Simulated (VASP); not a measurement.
# Au in VASP: single point with PBE

Aim: the single point of Au with PBE.

All numbers are computed with VASP 6.6.1; they aren't measurements. Logs are shortened: lines on timing, memory, paths and dates and some standing lists are left out, and cuts for length are marked.

### 1 The cell of the first run

The cell holds a slab with vacuum, 1 atom: a = 2.658 Å, b = 2.658 Å, c = 23.800 Å, α = 90.00°, β = 90.00°, γ = 90.00°.

### 2 Single point, PBE

INCAR reads:

```
SYSTEM = Au
PREC = Accurate
ENCUT = 400
EDIFF = 1E-6
ISMEAR = -1
SIGMA = 0.05
LREAL = .False.
LASPH = .True.
NELM = 120
ALGO = Normal
ISIF = 2
LWAVE = .False.
LCHARG = .False.
LDIPOL = .True.
IDIPOL = 3
DIPOL = 0.5 0.5 0.462
GGA = PE
NBANDS = 12
GGA_COMPAT = .False.
NELMDL = -8
```

KPOINTS reads:

```
regular mesh
0
Gamma
  11 11 1
  0 0 0
```

POSCAR reads:

```
Au
1.0
    2.6580181483      0.0000000000      0.0000000000
    0.0000000000      2.6580181483      0.0000000000
    0.0000000000      0.0000000000     23.8000000000
Au
1
Direct
    0.0000000000      0.0000000000      0.4621848740
```

Potentials or basis: VASP PAW PBE potentials, release 64 (Au).

Command:

```console
> cat potpaw_PBE.64/Au/POTCAR > POTCAR
> mpirun -np 1 vasp_std > vasp.out
```

OUTCAR:

```text
SYSTEM = Au
   PREC = Accurate
   ENCUT = 400
   EDIFF = 1E-6
   ISMEAR = -1
   LREAL = .False.
   LASPH = .True.
   NELM = 120
   ISIF = 2
   GGA = PE
   NELMDL = -8

 ion  position               nearest neighbor table
   1  0.000  0.000  0.462-

  LATTYP: Found a simple tetragonal cell.
 ALAT       =     2.6580181483
 C/A-ratio  =     8.9540396913

  Lattice vectors:

 A1 = (   2.6580181483,   0.0000000000,   0.0000000000)
 A2 = (   0.0000000000,   2.6580181483,   0.0000000000)
 A3 = (   0.0000000000,   0.0000000000,  23.8000000000)

Analysis of symmetry for initial positions (statically):
=====================================================================
 Subroutine PRICEL returns:
 Original cell was already a primitive cell.

 Routine SETGRP: Setting up the symmetry group for a
 simple tetragonal supercell.

 Subroutine GETGRP returns: Found 16 space group operations
 (whereof  8 operations were pure point group operations)
 out of a pool of 16 trial point group operations.

The static configuration has the point symmetry C_4v.
 The point group associated with its full space group is D_4h.

Analysis of symmetry for dynamics (positions and initial velocities):
=====================================================================
 Subroutine PRICEL returns:
 Original cell was already a primitive cell.

 Routine SETGRP: Setting up the symmetry group for a
 simple tetragonal supercell.

 Subroutine GETGRP returns: Found 16 space group operations
 (whereof  8 operations were pure point group operations)
 out of a pool of 16 trial point group operations.

The dynamic configuration has the point symmetry C_4v.
 The point group associated with its full space group is D_4h.

 Subroutine INISYM returns: Found 16 space group operations
 (whereof  8 operations are pure point group operations),
 and found     1 'primitive' translations

----------------------------------------------------------------------------------------

                                     Primitive cell

  volume of cell :     168.1484

  direct lattice vectors                    reciprocal lattice vectors
     2.658018148  0.000000000  0.000000000     0.376220155  0.000000000  0.000000000
     0.000000000  2.658018148  0.000000000     0.000000000  0.376220155  0.000000000
     0.000000000  0.000000000 23.800000000     0.000000000  0.000000000  0.042016807

  length of vectors
     2.658018148  2.658018148 23.800000000     0.376220155  0.376220155  0.042016807

  position of ions in fractional coordinates (direct lattice)
     0.000000000  0.000000000  0.462184874

  ion indices of the primitive-cell ions
   primitive index   ion index
                 1           1

----------------------------------------------------------------------------------------

 KPOINTS: regular mesh

Automatic generation of k-mesh.
 Grid dimensions read from file:
 generate k-points for:   11   11    1

 Generating k-lattice:

  Cartesian coordinates                     Fractional coordinates (reciprocal lattice)
     0.034201832  0.000000000  0.000000000     0.090909091  0.000000000  0.000000000
     0.000000000  0.034201832  0.000000000     0.000000000  0.090909091  0.000000000
     0.000000000  0.000000000  0.042016807     0.000000000  0.000000000  1.000000000

  Length of vectors
     0.034201832  0.034201832  0.042016807

  Shift w.r.t. Gamma in fractional coordinates (k-lattice)
     0.000000000  0.000000000  0.000000000

 Subroutine IBZKPT returns following result:
 ===========================================

 Found     21 irreducible k-points:

 Following reciprocal coordinates:
            Coordinates               Weight
  0.000000  0.000000  0.000000      1.000000
  0.090909  0.000000  0.000000      4.000000
  0.181818  0.000000  0.000000      4.000000
  0.272727  0.000000  0.000000      4.000000
  0.363636  0.000000  0.000000      4.000000
  0.454545  0.000000  0.000000      4.000000
[... 13 lines left out ...]
  0.454545  0.363636  0.000000      8.000000
  0.454545  0.454545  0.000000      4.000000
   k-points           NKPTS =     21   k-points in BZ     NKDIM =     21   number of bands    NBANDS=     12
   number of dos      NEDOS =    301   number of ions     NIONS =      1
   total plane-waves  NPLWV =  51840
   dimension x,y,z NGX =    18 NGY =   18 NGZ =  160
   dimension x,y,z NGXF=    36 NGYF=   36 NGZF=  320
   ions per type =               1
   NGX,Y,Z   is equivalent  to a cutoff of  11.26, 11.26, 11.18 a.u.
   NGXF,Y,Z  is equivalent  to a cutoff of  22.52, 22.52, 22.35 a.u.
 SYSTEM =  Au
   PREC   = accura    normal or accurate (medium, high low for compatibility)
   ISTART =      0    job   : 0-new  1-cont  2-samecut
   ICHARG =      2    charge: 1-file 2-atom 10-const
   ISPIN  =      1    spin polarized calculation?
   LNONCOLLINEAR =      F non collinear calculations
   LSORBIT =      F    spin-orbit coupling
   LASPH  =      T    aspherical Exc in radial PAW
   ENCUT  =  400.0 eV  29.40 Ry    5.42 a.u.   4.33  4.33 38.81*2*pi/ulx,y,z
   NELM   =    120;   NELMIN=  2; NELMDL= -8     # of ELM steps
   EDIFF  = 0.1E-05   stopping-criterion for ELM
   LREAL  =      F    real-space projection
   EDIFFG = 0.1E-04   stopping-criterion for IOM
   NSW    =      0    number of steps for IOM
   IBRION =     -1    ionic relax: 0-MD 1-quasi-New 2-CG
   NFREE  =      0    steps in history (QN), initial steepest desc. (CG)
   ISIF   =      2    stress and relaxation
   ISYM   =      2    0-nonsym 1-usesym 2-fastsym
   POTIM  = 0.5000    time-step for ionic-motion
   TEBEG  =    0.0;   TEEND  =   0.0 temperature during run
   PSTRESS=    0.0 pullay stress
   NELECT =      11.0000    total number of electrons
   NUPDOWN=      -1.0000    fix difference up-down
   EMIN   =  10.00;   EMAX   =-10.00  energy-range for DOS
   EFERMI =   0.00;   METHOD = LEGACY
   ISMEAR =    -1;   SIGMA  =   0.05  broadening in eV -4-tet -1-fermi 0-gaus
   EFERMI_NEDOS =   21; number of points for ismear=-14 and -15
   IALGO  =     38    algorithm
   IMIX   =      4    mixing-type and parameters
     AMIX     =   0.40;   BMIX     =  1.00
     AMIX_MAG =   1.60;   BMIX_MAG =  1.00
  volume/ion in A,a.u.               =     168.15      1134.72
  Fermi-wavevector in a.u.,A,eV,Ry     =   0.659642  1.246542  5.920265  0.435127
  Thomas-Fermi vector in A             =   1.731841
   LORBIT       =      0    0 simple, 1 ext, 2 COOP (PROOUT), +10 PAW based schemes
   GGA     = PE    functional components
   LHFCALC =     F    Hartree Fock is set to
   AEXX    =    0.0000 exact exchange contribution
   IVDW    =     0    specifies the selected vdW correction
   LEPSILON=     F    determine dielectric tensor
   LRPA    =     F    only Hartree local field effects (RPA)
 non-spin polarized calculation
  energy-cutoff  :      400.00
  volume of cell :      168.15
 maximum number of plane-waves:      3086
 NGX is ok and might be reduce to    18
   NGX =  9   NGY =  9   NGZ = 77

 number of electron      11.0000008 magnetization

 dipolmoment           0.000000      0.000000     -0.000010 electrons x Angstroem

 Free energy of the ion-electron system (eV)
  ---------------------------------------------------
  ext. energy  EPLUGINS =         0.00000000
  ---------------------------------------------------
  free energy    TOTEN  =        -2.66016845 eV

  energy without entropy =       -2.65561436  energy(sigma->0) =       -2.65789141

 E-fermi :  -4.3241     XC(G=0):  -1.9588

 val. band max:       -4.9183323703   @ k =   0.3636   0.0909   0.0000
 cond. band min:      -4.3114268492   @ k =   0.3636   0.1818   0.0000
 fundamental gap:      0.6069055211
 Fermi energy:        -4.3240763989

 k-point     1 :       0.0000    0.0000    0.0000
  band No.  band energies     occupation
      1     -10.7475      2.00000
      2      -9.7737      2.00000
      3      -6.9423      2.00000
      4      -5.6185      2.00000
      5      -5.6185      2.00000
      6      -4.9907      2.00000
      7      -2.4331      0.00000
      8       1.1752      0.00000
      9       1.5750      0.00000
     10       1.6024      0.00000
     11       2.5200      0.00000
     12       2.8029      0.00000

 k-point     2 :       0.0909    0.0000    0.0000
  band No.  band energies     occupation
      1     -10.5196      2.00000
      2      -9.6082      2.00000
      3      -6.8795      2.00000
      4      -5.9456      2.00000
      5      -5.6001      2.00000
      6      -5.1410      2.00000
      7      -2.0651      0.00000
      8       1.3450      0.00000
      9       1.7482      0.00000
     10       1.7864      0.00000
     11       2.7069      0.00000
     12       2.9731      0.00000

 k-point     3 :       0.1818    0.0000    0.0000
  band No.  band energies     occupation
      1     -10.0905      2.00000
      2      -8.8980      2.00000
      3      -6.7003      2.00000
      4      -6.6297      2.00000
      5      -5.5504      2.00000
      6      -5.5238      2.00000
      7      -1.2104      0.00000
      8       1.8541      0.00000
      9       2.2683      0.00000
     10       2.3322      0.00000
     11       3.2597      0.00000
     12       3.4840      0.00000

 k-point     4 :       0.2727    0.0000    0.0000
  band No.  band energies     occupation
      1      -9.7703      2.00000
      2      -7.4795      2.00000
      3      -7.3202      2.00000
      4      -6.4112      2.00000
      5      -5.9867      2.00000
      6      -5.4845      2.00000
      7      -0.1117      0.00000
      8       2.7020      0.00000
      9       3.1367      0.00000
     10       3.2257      0.00000
     11       4.1583      0.00000
     12       4.3358      0.00000

 k-point     5 :       0.3636    0.0000    0.0000
  band No.  band energies     occupation
      1      -9.5373      2.00000
      2      -7.8475      2.00000
      3      -6.3804      2.00000
      4      -6.3630      2.00000
      5      -5.4231      2.00000
      6      -5.2813      2.00000
      7       1.1389      0.00000
      8       2.8546      0.00000
      9       3.8902      0.00000
     10       4.3554      0.00000
     11       4.4455      0.00000
     12       5.3568      0.00000
[... 183 lines left out ...]
      1      -8.6070      2.00000
      2      -7.7986      2.00000
      3      -6.7721      2.00000
      4      -6.7669      2.00000
      5      -5.7738      2.00000
      6      -1.1218      0.00000
      7       1.7111      0.00000
      8       4.5178      0.00000
      9       6.9809      0.00000
     10       7.0514      0.00000
     11       7.5041      0.00000
     12       7.7616      0.00000

 k-point    19 :       0.3636    0.3636    0.0000
  band No.  band energies     occupation
      1      -8.9123      2.00000
      2      -7.4651      2.00000
      3      -7.2608      2.00000
      4      -6.0187      2.00000
      5      -5.5268      2.00000
      6      -2.2721      0.00000
      7       4.4525      0.00000
      8       4.7905      0.00000
      9       6.5903      0.00000
     10       7.1376      0.00000
     11       7.3166      0.00000
     12       7.6175      0.00000

 k-point    20 :       0.4545    0.3636    0.0000
  band No.  band energies     occupation
      1      -9.1938      2.00000
      2      -7.6414      2.00000
      3      -7.2666      2.00000
      4      -5.9202      2.00000
      5      -4.9310      1.99999
      6      -0.1489      0.00000
      7       2.5650      0.00000
      8       5.8186      0.00000
      9       7.9204      0.00000
     10       8.0482      0.00000
     11       8.2652      0.00000
     12       8.7291      0.00000

 k-point    21 :       0.4545    0.4545    0.0000
  band No.  band energies     occupation
      1      -9.5045      2.00000
      2      -7.5540      2.00000
      3      -7.5278      2.00000
      4      -5.7709      2.00000
      5      -3.9706      0.00170
      6       1.3125      0.00000
      7       2.7475      0.00000
      8       6.0118      0.00000
      9       7.1377      0.00000
     10       8.3420      0.00000
     11       9.2078      0.00000
     12      10.1043      0.00000

------------------------ aborting loop because EDIFF is reached ----------------------------------------

 vacuum level on the upper side and lower side of the slab       (xc-potential included)        -0.222        -0.222

  FORCE on cell =-STRESS in cart. coord.  units (eV):
  Direction    XX          YY          ZZ          XY          YZ          ZX
  --------------------------------------------------------------------------------------
  -------------------------------------------------------------------------------------
  Total       -0.0238405     -0.0238405     -0.0126885      0.0000000      0.0000000      0.0000000
  in kB       -0.2271610     -0.2271610     -0.1209009      0.0000000      0.0000000      0.0000000
  external PRESSURE =      -0.1917410 kB  Pullay stress =       0.0000000 kB

 VOLUME and BASIS-vectors are now :
 -----------------------------------------------------------------------------
  energy-cutoff  :      400.00
  volume of cell :      168.15
      direct lattice vectors                 reciprocal lattice vectors
     2.658018148  0.000000000  0.000000000     0.376220155  0.000000000  0.000000000
     0.000000000  2.658018148  0.000000000     0.000000000  0.376220155  0.000000000
     0.000000000  0.000000000 23.800000000     0.000000000  0.000000000  0.042016807

 POSITION                                       TOTAL-FORCE (eV/Angst)
 -----------------------------------------------------------------------------------
      0.00000      0.00000     11.00000         0.000000      0.000000     -0.000000
 -----------------------------------------------------------------------------------
    total drift:                               -0.000000      0.000000     -0.000129

  FREE ENERGIE OF THE ION-ELECTRON SYSTEM (eV)
  ---------------------------------------------------
  free  energy   TOTEN  =        -2.6601684546 eV

  energy  without entropy=       -2.6556143603  energy(sigma->0) =       -2.65789141

 vacuum level on the upper side and lower side of the slab         1.276         1.275
```

Wall time 43 s (1 thread of Intel Xeon (Emerald Rapids), shared host); peak memory 0.22 GiB.

Results:

```yaml
Free_energy: -2.6602 eV
Band_gap_on_the_k_mesh: zero (an odd number of electrons rules out a gap without spin polarisation)
```

Levels at points of the mesh, in eV from the Fermi level:
| k point | band 2 | band 3 | band 4 | band 5 | band 6 | band 7 | band 8 | band 9 | band 10 | band 11 |
| --- | --- | --- | --- | --- | --- | --- | --- | --- | --- | --- |
| (0.00, 0.00, 0.00) | -5.45 | -2.62 | -1.29 | -1.29 | -0.67 | 1.89 | 5.50 | 5.90 | 5.93 | 6.84 |

Caveat: spin-orbit coupling is left out, which moves the levels of the heavy elements.

The gap in the log of VASP goes by the Fermi energy; the results here count the filled bands.